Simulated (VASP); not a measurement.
A run of VASP 6.6.1 is set up as follows.

The input INCAR:

```
SYSTEM = GaP
ALGO = Normal ; EDIFF = 1E-6
ENCUT = 520 ; GGA = PE
ISIF = 2 ; ISMEAR = -1
LASPH = .TRUE. ; LCHARG = .FALSE.
LREAL = .FALSE. ; LWAVE = .FALSE.
NBANDS = 16 ; NELM = 100
PREC = Accurate ; SIGMA = 0.02
```

The input KPOINTS:

```
k-points
0
G
  8 8 8
  0 0 0
```

Contents of POSCAR:

```
GaP
1.0
   -0.1005221630      2.7338930959      2.7338930959
    2.7338930959     -0.1005221630      2.7338930959
    2.7338930959      2.7338930959     -0.1005221630
Ga P
1 1
Direct
   -0.0021576819     -0.0021576819     -0.0021576819
    0.2521576819      0.2521576819      0.2521576819
```

Potentials or basis: VASP PAW PBE potentials, release 64 (Ga_d, P).

Command:

```bash
$ cat potpaw_PBE.64/Ga_d/POTCAR potpaw_PBE.64/P/POTCAR > POTCAR
$ mpirun -np 1 vasp_std > vasp.out
```

Task: Estimate the pressure.

Result: -2.3 GPa.

Task: Predict the largest force.

Result: 0.032 eV/Å.

Task: Estimate the band gap on the k mesh.

Result: 0.80 eV (least direct gap 1.04 eV).

Stress tensor (GPa, compression positive):
```
-2.26  2.21  2.21
 2.21 -2.26  2.21
 2.21  2.21 -2.26
```

Caveat: the cell differs from its parent crystal (epitaxial 111 strain +4.0%). A k mesh can miss the band edges.

Run time: the PBE single point behind this (2 atoms in its input) needed 79 s on one MPI rank of Intel Xeon 8259CL. The host was shared with other jobs, which can slow a run.
